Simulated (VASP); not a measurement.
# Y2TaN3 (P4/mmm) in VASP: single point with PBE

Aim: the single point of Y2TaN3 with PBE.

Everything below comes from runs of VASP 6.6.1. Logs are shortened: lines on timing, memory, paths and dates and some standing lists are left out, and cuts for length are marked.

## Step 1: The cell of the first run

It takes space group P4/mmm (No. 123, tetragonal). The conventional cell has a = 3.653 Å, b = 3.653 Å, c = 7.250 Å, α = 90.00°, β = 90.00°, γ = 90.00°. Within 2.7 Å of Y (site symmetry 4/mmm) lie 6 N at 2.05 to 2.58 Å. Within 3.4 Å of Y (site symmetry 4/mmm) lie 4 Ta at 2.58 Å and 8 N at 3.02 Å. Within 2.1 Å of Ta (site symmetry 4/mmm) lie 2 N at 1.57 Å. N (site symmetry 4mm) has 1 Ta at 1.57 Å and 1 Y at 2.05 Å within 2.1 Å. Within 3.4 Å of N (site symmetry 4/mmm) lie 4 Y at 2.58 Å and 8 N at 3.30 Å.

The cell was generated, and may not be a known phase.

## Step 2: Single point, PBE

INCAR

```
SYSTEM = Y2TaN3
ALGO     = Normal         ! electronic algorithm
EDIFF    = 1E-6           ! SCF threshold, eV
ENCUT    = 600            ! plane-wave cutoff, eV
GGA      = PE             ! functional
GGA_COMPAT= .FALSE.      
ISIF     = 2              ! what is computed and relaxed
ISMEAR   = 0              ! smearing method
LASPH    = .TRUE.         ! aspherical terms in the spheres
LCHARG   = .FALSE.        ! write CHGCAR
LREAL    = .FALSE.        ! projectors in reciprocal space
LWAVE    = .FALSE.        ! write WAVECAR
NBANDS   = 33             ! bands
NELM     = 120            ! most SCF steps
PREC     = Accurate       ! precision mode
SIGMA    = 0.1            ! smearing width, eV
```

KPOINTS

```
k-points
0
G
  6 6 4
  0 0 0
```

POSCAR

```
Y2TaN3
1.0
    3.6528973500      0.0000000000      0.0000000000
    0.0000000000      3.6528973500      0.0000000000
    0.0000000000      0.0000000000      7.2501844500
Y Ta N
2 1 3
Direct
    0.0000000000      0.0000000000      0.0000000000
    0.5000000000      0.5000000000      0.5000000000
    0.0000000000      0.0000000000      0.5000000000
    0.0000000000      0.0000000000      0.7167874000
    0.0000000000      0.0000000000      0.2832126000
    0.5000000000      0.5000000000      0.0000000000
```

Potentials or basis: VASP PAW PBE potentials, release 64 (Y_sv, Ta_pv, N).

Command:

```console
$ cat potpaw_PBE.64/Y_sv/POTCAR potpaw_PBE.64/Ta_pv/POTCAR potpaw_PBE.64/N/POTCAR > POTCAR
$ mpirun -np 1 vasp_std > vasp.out
```

OUTCAR:

```text
SYSTEM = Y2TaN3
   EDIFF = 1E-6
   ENCUT = 600
   GGA = PE
   ISIF = 2
   ISMEAR = 0
   LASPH = .TRUE.
   LREAL = .FALSE.
   NELM = 120
   PREC = Accurate

 ion  position               nearest neighbor table
   1  0.000  0.000  0.000-   4 2.05   5 2.05   6 2.58   6 2.58   6 2.58   6 2.58   3 3.63   3 3.63

   2  0.500  0.500  0.500-   3 2.58   3 2.58   3 2.58   3 2.58   4 3.02   5 3.02   5 3.02   4 3.02
                             5 3.02   4 3.02   4 3.02   5 3.02
   3  0.000  0.000  0.500-   4 1.57   5 1.57   2 2.58   2 2.58   2 2.58   2 2.58   1 3.63   1 3.63

   4  0.000  0.000  0.717-   3 1.57   1 2.05   2 3.02   2 3.02   2 3.02   2 3.02
   5  0.000  0.000  0.283-   3 1.57   1 2.05   2 3.02   2 3.02   2 3.02   2 3.02
   6  0.500  0.500  0.000-   1 2.58   1 2.58   1 2.58   1 2.58

  LATTYP: Found a simple tetragonal cell.
 ALAT       =     3.6528973500
 C/A-ratio  =     1.9847763995

  Lattice vectors:

 A1 = (   3.6528973500,   0.0000000000,   0.0000000000)
 A2 = (   0.0000000000,   3.6528973500,   0.0000000000)
 A3 = (   0.0000000000,   0.0000000000,   7.2501844500)

Analysis of symmetry for initial positions (statically):
=====================================================================
 Subroutine PRICEL returns:
 Original cell was already a primitive cell.

 Routine SETGRP: Setting up the symmetry group for a
 simple tetragonal supercell.

 Subroutine GETGRP returns: Found 16 space group operations
 (whereof 16 operations were pure point group operations)
 out of a pool of 16 trial point group operations.

The static configuration has the point symmetry D_4h.

Analysis of symmetry for dynamics (positions and initial velocities):
=====================================================================
 Subroutine PRICEL returns:
 Original cell was already a primitive cell.

 Routine SETGRP: Setting up the symmetry group for a
 simple tetragonal supercell.

 Subroutine GETGRP returns: Found 16 space group operations
 (whereof 16 operations were pure point group operations)
 out of a pool of 16 trial point group operations.

The dynamic configuration has the point symmetry D_4h.

 Subroutine INISYM returns: Found 16 space group operations
 (whereof 16 operations are pure point group operations),
 and found     1 'primitive' translations

----------------------------------------------------------------------------------------

                                     Primitive cell
[... 102 lines left out ...]
   NSW    =      0    number of steps for IOM
   IBRION =     -1    ionic relax: 0-MD 1-quasi-New 2-CG
   NFREE  =      0    steps in history (QN), initial steepest desc. (CG)
   ISIF   =      2    stress and relaxation
   ISYM   =      2    0-nonsym 1-usesym 2-fastsym
   POTIM  = 0.5000    time-step for ionic-motion
   TEBEG  =    0.0;   TEEND  =   0.0 temperature during run
   PSTRESS=    0.0 pullay stress
   NELECT =      48.0000    total number of electrons
   NUPDOWN=      -1.0000    fix difference up-down
   EMIN   =  10.00;   EMAX   =-10.00  energy-range for DOS
   EFERMI =   0.00;   METHOD = LEGACY
   ISMEAR =     0;   SIGMA  =   0.10  broadening in eV -4-tet -1-fermi 0-gaus
   EFERMI_NEDOS =   21; number of points for ismear=-14 and -15
   IALGO  =     38    algorithm
   IMIX   =      4    mixing-type and parameters
     AMIX     =   0.40;   BMIX     =  1.00
     AMIX_MAG =   1.60;   BMIX_MAG =  1.00
  volume/ion in A,a.u.               =      16.12       108.81
  Fermi-wavevector in a.u.,A,eV,Ry     =   1.296027  2.449135 22.853501  1.679685
  Thomas-Fermi vector in A             =   2.427509
   LORBIT       =      0    0 simple, 1 ext, 2 COOP (PROOUT), +10 PAW based schemes
   GGA     = PE    functional components
   LHFCALC =     F    Hartree Fock is set to
   AEXX    =    0.0000 exact exchange contribution
   IVDW    =     0    specifies the selected vdW correction
   LEPSILON=     F    determine dielectric tensor
   LRPA    =     F    only Hartree local field effects (RPA)
 non-spin polarized calculation
 Gauss-broadening in eV      SIGMA  =   0.10
  energy-cutoff  :      600.00
  volume of cell :       96.74
 maximum number of plane-waves:      3268
 NGX is ok and might be reduce to    30

 number of electron      47.9999999 magnetization

 Free energy of the ion-electron system (eV)
  ---------------------------------------------------
  ext. energy  EPLUGINS =         0.00000000
  ---------------------------------------------------
  free energy    TOTEN  =       -39.73433977 eV

  energy without entropy =      -39.70079782  energy(sigma->0) =      -39.71756879

 E-fermi :   3.4870     XC(G=0): -10.4954

 val. band max:        3.4792249980   @ k =   0.3333   0.3333   0.5000
 cond. band min:       3.4873697364   @ k =   0.1667   0.0000   0.5000
 fundamental gap:      0.0081447384
 Fermi energy:         3.4870237615

 k-point     1 :       0.0000    0.0000    0.0000
  band No.  band energies     occupation
      1     -38.9649      2.00000
      2     -37.3379      2.00000
      3     -32.6112      2.00000
      4     -30.1792      2.00000
      5     -30.1792      2.00000
      6     -19.0632      2.00000
[... 853 lines left out ...]
     32       8.7432      0.00000
     33       8.9945      0.00000

 [... further k-points ...]

------------------------ aborting loop because EDIFF is reached ----------------------------------------

  FORCE on cell =-STRESS in cart. coord.  units (eV):
  Direction    XX          YY          ZZ          XY          YZ          ZX
  --------------------------------------------------------------------------------------
  -------------------------------------------------------------------------------------
  Total       11.0199290     11.0199290     71.5588057      0.0000000      0.0000000      0.0000000
  in kB      182.5010579    182.5010579   1185.0854725      0.0000000      0.0000000      0.0000000
  external PRESSURE =     516.6958628 kB  Pullay stress =       0.0000000 kB

 VOLUME and BASIS-vectors are now :
 -----------------------------------------------------------------------------
  energy-cutoff  :      600.00
  volume of cell :       96.74
      direct lattice vectors                 reciprocal lattice vectors
     3.652897350  0.000000000  0.000000000     0.273755297  0.000000000  0.000000000
     0.000000000  3.652897350  0.000000000     0.000000000  0.273755297  0.000000000
     0.000000000  0.000000000  7.250184450     0.000000000  0.000000000  0.137927525

 POSITION                                       TOTAL-FORCE (eV/Angst)
 -----------------------------------------------------------------------------------
      0.00000      0.00000      0.00000         0.000000      0.000000      0.000000
      1.82645      1.82645      3.62509         0.000000      0.000000      0.000000
      0.00000      0.00000      3.62509         0.000000      0.000000      0.000000
      0.00000      0.00000      5.19684        -0.000000      0.000000     15.711857
      0.00000      0.00000      2.05334         0.000000     -0.000000    -15.711857
      1.82645      1.82645      0.00000         0.000000      0.000000      0.000000
 -----------------------------------------------------------------------------------
    total drift:                                0.000000      0.000000     -0.000000

  FREE ENERGIE OF THE ION-ELECTRON SYSTEM (eV)
  ---------------------------------------------------
  free  energy   TOTEN  =       -39.7343397669 eV

  energy  without entropy=      -39.7007978211  energy(sigma->0) =      -39.71756879
```

It took 2.5 min on 1 thread of Intel Xeon Platinum 8488C (Sapphire Rapids), shared host; peak memory 0.31 GiB.

What came out:

```
Free energy            : -39.7343 eV
Pressure               : 51.7 GPa
Largest force          : 15.712 eV/Å
Band gap on the k mesh : zero (bands 24 and 25 overlap by 0.80 eV)
```

Forces on the atoms (eV/Å):
```
Y     0.000   0.000   0.000
Y     0.000   0.000   0.000
Ta    0.000   0.000   0.000
N     0.000   0.000  15.712
N     0.000   0.000 -15.712
N     0.000   0.000   0.000
```

Caveat: the stress differs along the axes, from 18 to 119 GPa; spin-orbit coupling is left out, which moves the levels of the heavy elements; forces of over 1 eV/Å act on the atoms, so gaps and moduli don't describe the material at rest.
